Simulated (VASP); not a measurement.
# Al2Ru in VASP: a series of runs

Al2Ru is run at these levels: PBEsol; tasks: relaxation of shape and atoms at fixed volume, single point.

Program: VASP 6.6.1. These are calculated values, not measurements. Logs are shortened: lines on timing, memory, paths and dates and some standing lists are left out, and cuts for length are marked.

## (1) The cell of the first run

Symmetry: Fddd, No. 70, orthorhombic system. Conventional cell: a = 4.748 Å, b = 8.054 Å, c = 8.857 Å, α = 90.00°, β = 90.00°, γ = 90.00°. Within 3.4 Å of Al (site symmetry 2) lie 5 Ru at 2.59 to 2.74 Å and 9 Al at 2.62 to 3.22 Å. Ru (site symmetry 222) has 10 Al at 2.59 to 2.74 Å and 4 Ru at 3.22 Å within 3.4 Å.

## (2) Relaxation of shape and atoms at fixed volume, PBEsol (14.11 Å³/atom)

Contents of INCAR:

```
SYSTEM = Al2Ru
PREC = Accurate
ENCUT = 600
EDIFF = 1E-7
ISMEAR = 0
SIGMA = 0.01
LREAL = .False.
LASPH = .True.
NELM = 100
ALGO = Normal
ISIF = 4
LWAVE = .False.
LCHARG = .False.
GGA = PS
IBRION = 2
NSW = 50
EDIFFG = -0.01
```

Contents of KPOINTS:

```
regular mesh
0
Gamma
  10 10 10
  0 0 0
```

Contents of POSCAR:

```
Al2Ru
1.0
    0.0000000000      4.0271322723      4.4284988000
    2.3738435668      0.0000000000      4.4284988000
    2.3738435668      4.0271322723      0.0000000000
Al Ru
4 2
Direct
    0.0789481737      0.4210518263      0.0789481737
    0.4210518263      0.0789481737      0.4210518263
    0.1710518263      0.8289481737      0.1710518263
    0.8289481737      0.1710518263      0.8289481737
    0.7500000000      0.7500000000      0.7500000000
    0.5000000000      0.5000000000      0.5000000000
```

Potentials or basis: VASP PAW PBE potentials, release 64 (Al, Ru_pv).

Run with:

```console
cat potpaw_PBE.64/Al/POTCAR potpaw_PBE.64/Ru_pv/POTCAR > POTCAR
mpirun -np 1 vasp_std > vasp.out
```

OUTCAR:

```text
SYSTEM = Al2Ru
   PREC = Accurate
   ENCUT = 600
   EDIFF = 1E-7
   ISMEAR = 0
   LREAL = .False.
   LASPH = .True.
   NELM = 100
   ISIF = 4
   GGA = PS
   IBRION = 2
   NSW = 50
   EDIFFG = -0.01

 ion  position               nearest neighbor table
   1  0.079  0.421  0.079-   6 2.59   6 2.59   3 2.62   3 2.62   5 2.65   2 2.69   2 2.69   5 2.74
                             5 2.74   2 2.76   4 3.22   4 3.22   4 3.22   4 3.22
   2  0.421  0.079  0.421-   6 2.59   6 2.59   4 2.62   4 2.62   5 2.65   1 2.69   1 2.69   5 2.74
                             5 2.74   1 2.76   3 3.22   3 3.22   3 3.22   3 3.22
   3  0.171  0.829  0.171-   5 2.59   5 2.59   1 2.62   1 2.62   6 2.65   4 2.69   4 2.69   6 2.74
                             6 2.74   4 2.76   2 3.22   2 3.22   2 3.22   2 3.22
   4  0.829  0.171  0.829-   5 2.59   5 2.59   2 2.62   2 2.62   6 2.65   3 2.69   3 2.69   6 2.74
                             6 2.74   3 2.76   1 3.22   1 3.22   1 3.22   1 3.22
   5  0.750  0.750  0.750-   4 2.59   3 2.59   4 2.59   3 2.59   1 2.65   2 2.65   2 2.74   2 2.74
                             1 2.74   1 2.74   6 3.22   6 3.22   6 3.22   6 3.22
   6  0.500  0.500  0.500-   1 2.59   2 2.59   1 2.59   2 2.59   3 2.65   4 2.65   3 2.74   3 2.74
                             4 2.74   4 2.74   5 3.22   5 3.22   5 3.22   5 3.22

  LATTYP: Found a face centered orthorhombic cell.
 ALAT       =     4.7476871336
 B/A-ratio  =     1.6964606803
 C/A-ratio  =     1.8655394407

  Lattice vectors:

 A1 = (   0.0000000000,   4.0271322723,   4.4284988000)
 A2 = (   2.3738435668,   0.0000000000,   4.4284988000)
 A3 = (   2.3738435668,   4.0271322723,   0.0000000000)

Analysis of symmetry for initial positions (statically):
=====================================================================
 Subroutine PRICEL returns:
 Original cell was already a primitive cell.

 Routine SETGRP: Setting up the symmetry group for a
 face centered orthorhombic supercell.

 Subroutine GETGRP returns: Found  8 space group operations
 (whereof  4 operations were pure point group operations)
 out of a pool of  8 trial point group operations.

The static configuration has the point symmetry D_2 .
 The point group associated with its full space group is D_2h.

Analysis of symmetry for dynamics (positions and initial velocities):
=====================================================================
 Subroutine PRICEL returns:
 Original cell was already a primitive cell.

 Routine SETGRP: Setting up the symmetry group for a
 face centered orthorhombic supercell.

 Subroutine GETGRP returns: Found  8 space group operations
 (whereof  4 operations were pure point group operations)
 out of a pool of  8 trial point group operations.

The dynamic configuration has the point symmetry D_2 .
 The point group associated with its full space group is D_2h.

 Subroutine INISYM returns: Found  8 space group operations
 (whereof  4 operations are pure point group operations),
 and found     1 'primitive' translations

----------------------------------------------------------------------------------------

                                     Primitive cell

  volume of cell :      84.6710

  direct lattice vectors                    reciprocal lattice vectors
     0.000000000  4.027132272  4.428498800    -0.210628875  0.124157829  0.112905077
     2.373843567  0.000000000  4.428498800     0.210628875 -0.124157829  0.112905077
     2.373843567  4.027132272  0.000000000     0.210628875  0.124157829 -0.112905077

  length of vectors
     5.985766113  5.024612911  4.674711501     0.269308830  0.269308830  0.269308830

  position of ions in fractional coordinates (direct lattice)
     0.078948174  0.421051826  0.078948174
     0.421051826  0.078948174  0.421051826
     0.171051826  0.828948174  0.171051826
     0.828948174  0.171051826  0.828948174
     0.750000000  0.750000000  0.750000000
     0.500000000  0.500000000  0.500000000

  ion indices of the primitive-cell ions
   primitive index   ion index
                 1           1
                 2           2
                 3           3
                 4           4
                 5           5
                 6           6

----------------------------------------------------------------------------------------

 KPOINTS: regular mesh

Automatic generation of k-mesh.
 Grid dimensions read from file:
 generate k-points for:   10   10   10

 Generating k-lattice:

  Cartesian coordinates                     Fractional coordinates (reciprocal lattice)
    -0.021062888  0.012415783  0.011290508     0.100000000  0.000000000  0.000000000
     0.021062888 -0.012415783  0.011290508     0.000000000  0.100000000 -0.000000000
     0.021062888  0.012415783 -0.011290508     0.000000000 -0.000000000  0.100000000

  Length of vectors
     0.026930883  0.026930883  0.026930883

  Shift w.r.t. Gamma in fractional coordinates (k-lattice)
     0.000000000  0.000000000  0.000000000

 Subroutine IBZKPT returns following result:
 ===========================================

 Found    171 irreducible k-points:

 Following reciprocal coordinates:
            Coordinates               Weight
  0.000000  0.000000  0.000000      1.000000
  0.100000 -0.000000  0.000000      8.000000
  0.200000 -0.000000  0.000000      8.000000
  0.300000 -0.000000 -0.000000      8.000000
  0.400000  0.000000  0.000000      8.000000
  0.500000 -0.000000 -0.000000      4.000000
[... 16 lines left out ...]
  0.300000  0.300000  0.000000      2.000000
  0.400000  0.300000  0.000000      8.000000
 [... further k-points ...]
   k-points           NKPTS =    171   k-points in BZ     NKDIM =    171   number of bands    NBANDS=     24
   number of dos      NEDOS =    301   number of ions     NIONS =      6
   total plane-waves  NPLWV =  76800
   dimension x,y,z NGX =    48 NGY =   40 NGZ =   40
   dimension x,y,z NGXF=    96 NGYF=   80 NGZF=   80
   ions per type =               4   2
   NGX,Y,Z   is equivalent  to a cutoff of  13.33, 13.23, 14.23 a.u.
   NGXF,Y,Z  is equivalent  to a cutoff of  26.66, 26.47, 28.45 a.u.
 SYSTEM =  Al2Ru
   PREC   = accura    normal or accurate (medium, high low for compatibility)
   ISTART =      0    job   : 0-new  1-cont  2-samecut
   ICHARG =      2    charge: 1-file 2-atom 10-const
   ISPIN  =      1    spin polarized calculation?
   LNONCOLLINEAR =      F non collinear calculations
   LSORBIT =      F    spin-orbit coupling
   LASPH  =      T    aspherical Exc in radial PAW
   ENCUT  =  600.0 eV  44.10 Ry    6.64 a.u.  11.96 10.04  9.34*2*pi/ulx,y,z
   NELM   =    100;   NELMIN=  2; NELMDL= -5     # of ELM steps
   EDIFF  = 0.1E-06   stopping-criterion for ELM
   LREAL  =      F    real-space projection
   EDIFFG = -.1E-01   stopping-criterion for IOM
   NSW    =     50    number of steps for IOM
   IBRION =      2    ionic relax: 0-MD 1-quasi-New 2-CG
   NFREE  =      1    steps in history (QN), initial steepest desc. (CG)
   ISIF   =      4    stress and relaxation
   ISYM   =      2    0-nonsym 1-usesym 2-fastsym
   POTIM  = 0.5000    time-step for ionic-motion
   TEBEG  =    0.0;   TEEND  =   0.0 temperature during run
   PSTRESS=    0.0 pullay stress
   NELECT =      40.0000    total number of electrons
   NUPDOWN=      -1.0000    fix difference up-down
   EMIN   =  10.00;   EMAX   =-10.00  energy-range for DOS
   EFERMI =   0.00;   METHOD = LEGACY
   ISMEAR =     0;   SIGMA  =   0.01  broadening in eV -4-tet -1-fermi 0-gaus
   EFERMI_NEDOS =   21; number of points for ismear=-14 and -15
   IALGO  =     38    algorithm
   IMIX   =      4    mixing-type and parameters
     AMIX     =   0.40;   BMIX     =  1.00
     AMIX_MAG =   1.60;   BMIX_MAG =  1.00
  volume/ion in A,a.u.               =      14.11        95.23
  Fermi-wavevector in a.u.,A,eV,Ry     =   1.275019  2.409437 22.118630  1.625673
  Thomas-Fermi vector in A             =   2.407755
   LORBIT       =      0    0 simple, 1 ext, 2 COOP (PROOUT), +10 PAW based schemes
   GGA     = PS    functional components
   LHFCALC =     F    Hartree Fock is set to
   AEXX    =    0.0000 exact exchange contribution
   IVDW    =     0    specifies the selected vdW correction
   LEPSILON=     F    determine dielectric tensor
   LRPA    =     F    only Hartree local field effects (RPA)
 conjugate gradient relaxation of ions
 non-spin polarized calculation
 Gauss-broadening in eV      SIGMA  =   0.01
  energy-cutoff  :      600.00
  volume of cell :       84.67
 maximum number of plane-waves:      2852
   NGX = 23   NGY = 21   NGZ = 19

--------------------------------------- Ionic step        1  -------------------------------------------

 number of electron      40.0000002 magnetization

 Free energy of the ion-electron system (eV)
  ---------------------------------------------------
  ext. energy  EPLUGINS =         0.00000000
  ---------------------------------------------------
  free energy    TOTEN  =       -40.79389457 eV

  energy without entropy =      -40.79389457  energy(sigma->0) =      -40.79389457

------------------------ aborting loop because EDIFF is reached ----------------------------------------

  FORCE on cell =-STRESS in cart. coord.  units (eV):
  Direction    XX          YY          ZZ          XY          YZ          ZX
  --------------------------------------------------------------------------------------
  -------------------------------------------------------------------------------------
  Total       -2.6701196     -2.4056758     -2.8015261      0.0000000      0.0000000      0.0000000
  in kB      -50.5250540    -45.5211440    -53.0115778      0.0000000      0.0000000      0.0000000
  external PRESSURE =     -49.6859253 kB  Pullay stress =       0.0000000 kB
[... 105 lines left out ...]
  energy  without entropy=      -40.7944445573  energy(sigma->0) =      -40.79444456

--------------------------------------- Ionic step        4  -------------------------------------------

 number of electron      40.0000002 magnetization

 Free energy of the ion-electron system (eV)
  ---------------------------------------------------
  ext. energy  EPLUGINS =         0.00000000
  ---------------------------------------------------
  free energy    TOTEN  =       -40.79451758 eV

  energy without entropy =      -40.79451758  energy(sigma->0) =      -40.79451758

 E-fermi :  10.2719     XC(G=0): -11.8819

 val. band max:       10.2363796639   @ k =   0.0000   0.0000   0.0000
 cond. band min:      10.3080883609   @ k =   0.0000   0.3000   0.3000
 fundamental gap:      0.0717086970
 Fermi energy:        10.2718623702

 k-point     1 :       0.0000    0.0000    0.0000
  band No.  band energies     occupation
      1     -32.3984      2.00000
      2     -32.3213      2.00000
      3     -32.3143      2.00000
      4     -32.2638      2.00000
      5     -32.2535      2.00000
      6     -32.2531      2.00000
[... 637 lines left out ...]
     23      12.7800      0.00000
     24      13.1285      0.00000

 [... further k-points ...]

------------------------ aborting loop because EDIFF is reached ----------------------------------------

  FORCE on cell =-STRESS in cart. coord.  units (eV):
  Direction    XX          YY          ZZ          XY          YZ          ZX
  --------------------------------------------------------------------------------------
  -------------------------------------------------------------------------------------
  Total       -2.5699743     -2.6113362     -2.5779984      0.0000000      0.0000000      0.0000000
  in kB      -48.6300652    -49.4127311    -48.7818994      0.0000000      0.0000000      0.0000000
  external PRESSURE =     -48.9415652 kB  Pullay stress =       0.0000000 kB
[... 21 lines left out ...]
  FREE ENERGIE OF THE ION-ELECTRON SYSTEM (eV)
  ---------------------------------------------------
  free  energy   TOTEN  =       -40.7945175793 eV

  energy  without entropy=      -40.7945175793  energy(sigma->0) =      -40.79451758

 reached required accuracy - stopping structural energy minimisation
```

Run time: 27 min. Hardware: 1 thread of Oxide Virtual Turin-like, shared host; peak memory 0.5 GiB.

What came out:

```
Free energy                  : -40.7945 eV
Energy gained by relaxing    : 0.1 meV/atom
Ionic steps                  : 4
Pressure after relaxing      : -4.9 GPa
Largest force after relaxing : 0.008 eV/Å
```

Forces on the atoms (eV/Å):
```
Al   0.000 -0.008  0.000
Al   0.000  0.008  0.000
Al   0.000  0.008  0.000
Al   0.000 -0.008  0.000
Ru   0.000  0.000  0.000
Ru   0.000  0.000  0.000
```

Step by step:
| step | energy change (eV) | largest force (eV/Å) | pressure (GPa) | volume (Å³) |
| --- | --- | --- | --- | --- |
| 1 | 0.0000 | 0.0406 | -4.97 | 84.67 |
| 2 | -0.0005 | 0.0193 | -4.91 | 84.67 |
| 3 | -0.0005 | 0.0164 | -4.90 | 84.67 |
| 4 | -0.0006 | 0.0075 | -4.89 | 84.67 |

Final structure:
```
CELL_PARAMETERS angstrom
0.00000 4.03406 4.42101
2.37378 0.00000 4.42101
2.37378 4.03406 0.00000
ATOMIC_POSITIONS crystal
Al 0.07854 0.42146 0.07854
Al 0.42146 0.07854 0.42146
Al 0.17146 0.82854 0.17146
Al 0.82854 0.17146 0.82854
Ru 0.75000 0.75000 0.75000
Ru 0.50000 0.50000 0.50000
```

Levels at points of the mesh, in eV from the Fermi level:
```
           k point  band 18  band 19  band 20  band 21  band 22  band 23
(0.00, 0.00, 0.00)    -1.28    -1.24    -0.04     1.59     2.22     2.26
(0.50, 0.00, 0.00)    -2.09    -1.13    -0.90     0.29     0.68     1.70
(0.50, 0.50, 0.00)    -1.56    -1.37    -1.37     2.15     2.15     2.34
(0.50, 0.00, 0.50)    -2.26    -1.42    -1.42     1.66     1.66     2.30
(0.00, 0.50, 0.50)    -2.46    -1.26    -1.26     0.29     0.29     4.57
```

Caveat: the PAW data sets were made with another functional, which shifts forces and pressure a little.

## (3) Single point, PBEsol (shear of c along a, cell held: +1.0 %, then relaxed in part)

Contents of INCAR:

```
PREC = Accurate ; ENCUT = 520
EDIFF = 1E-6 ; ISMEAR = 0
SIGMA = 0.01 ; LREAL = False
LASPH = True ; NELM = 80
ALGO = Normal ; ISIF = 2
LWAVE = False ; LCHARG = True
GGA = PS ; LELF = True
LVHAR = True ; NBANDS = 29
```

Contents of KPOINTS:

```
regular mesh
0
Gamma
  10 10 10
```

Contents of POSCAR:

```
Al2Ru
1.0
    0.0000000000      3.9876480407      4.3850793490
    2.3505690918      0.0000000000      4.3850793490
    2.3505690918      4.0123850096      0.0272023936
Al Ru
4 2
Direct
    0.0800569718      0.4202064920      0.0791433360
    0.4214857379      0.0787817919      0.4222290174
    0.1699430282      0.8297935080      0.1708566640
    0.8285142621      0.1712182081      0.8277709826
    0.7500193277      0.7498344327      0.7502103533
    0.4999806723      0.5001655673      0.4997896467
```

Potentials or basis: VASP PAW PBE potentials, release 64 (Al, Ru_pv).

Run with:

```console
cat potpaw_PBE.64/Al/POTCAR potpaw_PBE.64/Ru_pv/POTCAR > POTCAR
mpirun -np 1 vasp_std > vasp.out
```

Run time: 41 min. Hardware: 1 thread of Oxide Virtual Turin-like, shared host; peak memory 0.95 GiB.

It converged, with:

| Property | Result |
| --- | --- |
| Free energy | -40.8278 eV |
| Pressure | 0.2 GPa |

Stress tensor (GPa, compression positive):
```
 0.23 -0.53 -0.71
-0.53 -0.66 -0.05
-0.71 -0.05  1.08
```

Levels at points of the mesh, in eV from the Fermi level:
| k point | band 18 | band 19 | band 20 | band 21 | band 22 | band 23 |
| --- | --- | --- | --- | --- | --- | --- |
| (0.00, 0.00, 0.00) | -1.32 | -1.27 | -0.05 | 1.67 | 2.26 | 2.33 |
| (0.50, 0.00, 0.00) | -2.18 | -1.17 | -0.93 | 0.31 | 0.68 | 1.77 |
| (0.00, 0.50, 0.00) | -2.16 | -1.16 | -0.92 | 0.32 | 0.69 | 1.79 |
| (0.50, 0.50, 0.00) | -1.61 | -1.43 | -1.37 | 2.20 | 2.21 | 2.41 |
| (0.00, 0.00, 0.50) | -2.14 | -1.18 | -0.93 | 0.29 | 0.71 | 1.79 |
| (0.50, 0.00, 0.50) | -2.30 | -1.49 | -1.46 | 1.71 | 1.75 | 2.43 |
| (0.00, 0.50, 0.50) | -2.56 | -1.30 | -1.30 | 0.31 | 0.32 | 4.63 |
| (0.50, 0.50, 0.50) | -2.13 | -1.17 | -0.91 | 0.30 | 0.71 | 1.81 |

Caveat: the cell differs from its parent crystal (shear of c along a, cell held: +1.0 %, then relaxed in part); the PAW data sets were made with another functional, which shifts forces and pressure a little.

## (4) Single point, PBEsol (shear of c along a, cell held: +2.0 %, then relaxed in part)

Contents of INCAR:

```
SYSTEM = Al2Ru
PREC = Accurate
ENCUT = 520
EDIFF = 1E-6
ISMEAR = 0
SIGMA = 0.01
LREAL = .False.
LASPH = .True.
NELM = 100
ALGO = Normal
ISIF = 2
LWAVE = .False.
LCHARG = .False.
GGA = PS
NBANDS = 29
```

Contents of KPOINTS:

```
Automatic mesh
0
Gamma
  10 10 10
  0 0 0
```

Contents of POSCAR:

```
Al2Ru
1.0
    0.0000000000      3.9876480407      4.3850793490
    2.3505690918      0.0000000000      4.3850793490
    2.3505690918      4.0371219785      0.0544047871
Al Ru
4 2
Direct
    0.0812504469      0.4192707710      0.0793200423
    0.4219004114      0.0786385538      0.4234376362
    0.1687495531      0.8307292290      0.1706799577
    0.8280995886      0.1713614462      0.8265623638
    0.7500876947      0.7496560855      0.7503732051
    0.4999123053      0.5003439145      0.4996267949
```

Run with:

```console
cat potpaw_PBE.64/Al/POTCAR potpaw_PBE.64/Ru_pv/POTCAR > POTCAR
mpirun -np 1 vasp_std > vasp.out
```

Run time: 28 min. Hardware: 1 thread of Oxide Virtual Turin-like, shared host; peak memory 0.95 GiB.

Results (log left out):

```
Free energy   : -40.8183 eV
Pressure      : 0.3 GPa
Largest force : 0.004 eV/Å
```

Forces in eV/Å, atoms in the order of the input:
```
Al   0.003  0.001  0.000
Al  -0.002  0.000  0.000
Al  -0.003 -0.001  0.000
Al   0.002  0.000  0.000
Ru   0.000 -0.001 -0.004
Ru   0.000  0.001  0.004
```

Stress tensor (GPa, compression positive):
```
 0.39 -1.05 -1.43
-1.05 -1.39 -0.10
-1.43 -0.10  2.04
```

Levels at points of the mesh, in eV from the Fermi level:
| k point | band 17 | band 18 | band 19 | band 20 | band 21 | band 22 | band 23 | band 24 |
| --- | --- | --- | --- | --- | --- | --- | --- | --- |
| (0.00, 0.00, 0.00) | -2.04 | -1.36 | -1.24 | -0.04 | 1.72 | 2.28 | 2.35 | 2.52 |
| (0.50, 0.00, 0.00) | -2.19 | -2.17 | -1.15 | -0.92 | 0.34 | 0.69 | 1.75 | 3.30 |
| (0.00, 0.50, 0.00) | -2.20 | -2.15 | -1.13 | -0.89 | 0.35 | 0.71 | 1.80 | 3.24 |
| (0.50, 0.50, 0.00) | -1.59 | -1.57 | -1.46 | -1.33 | 2.19 | 2.22 | 2.41 | 2.44 |
| (0.00, 0.00, 0.50) | -2.18 | -2.11 | -1.16 | -0.91 | 0.29 | 0.75 | 1.80 | 3.35 |
| (0.50, 0.00, 0.50) | -2.33 | -2.24 | -1.48 | -1.42 | 1.71 | 1.79 | 2.48 | 2.51 |
| (0.00, 0.50, 0.50) | -2.55 | -2.55 | -1.27 | -1.27 | 0.34 | 0.34 | 4.64 | 4.67 |
| (0.50, 0.50, 0.50) | -2.21 | -2.09 | -1.15 | -0.88 | 0.32 | 0.76 | 1.84 | 3.29 |

Caveat: the cell differs from its parent crystal (shear of c along a, cell held: +2.0 %, then relaxed in part); the PAW data sets were made with another functional, which shifts forces and pressure a little.

## (5) The runs side by side

```tsv
task	cell	cutoff (eV)	pressure (GPa)
relaxation of shape and atoms at fixed volume	relaxed from a = 5.986, b = 5.025, c = 4.675 Å, angles 76.1, 54.6, 49.3°, 6 atoms, atomic positions A	600	-4.9
single point	a = 5.927, b = 4.975, c = 4.650 Å, angles 75.9, 54.2, 49.3°, 6 atoms, atomic positions A	520	0.2
single point	a = 5.927, b = 4.975, c = 4.672 Å, angles 75.6, 53.8, 49.3°, 6 atoms, atomic positions B	520	0.3
```

Alike in all rows: level PBEsol; potentials or basis VASP PAW PBE potentials, release 64 (Al, Ru_pv); no spin polarisation; k mesh 10 × 10 × 10; smearing gaussian 0.01 eV.

Caveats: the PAW data sets were made with another functional, which shifts forces and pressure a little.

Absolute energies hang on the potentials; compare differences alone.
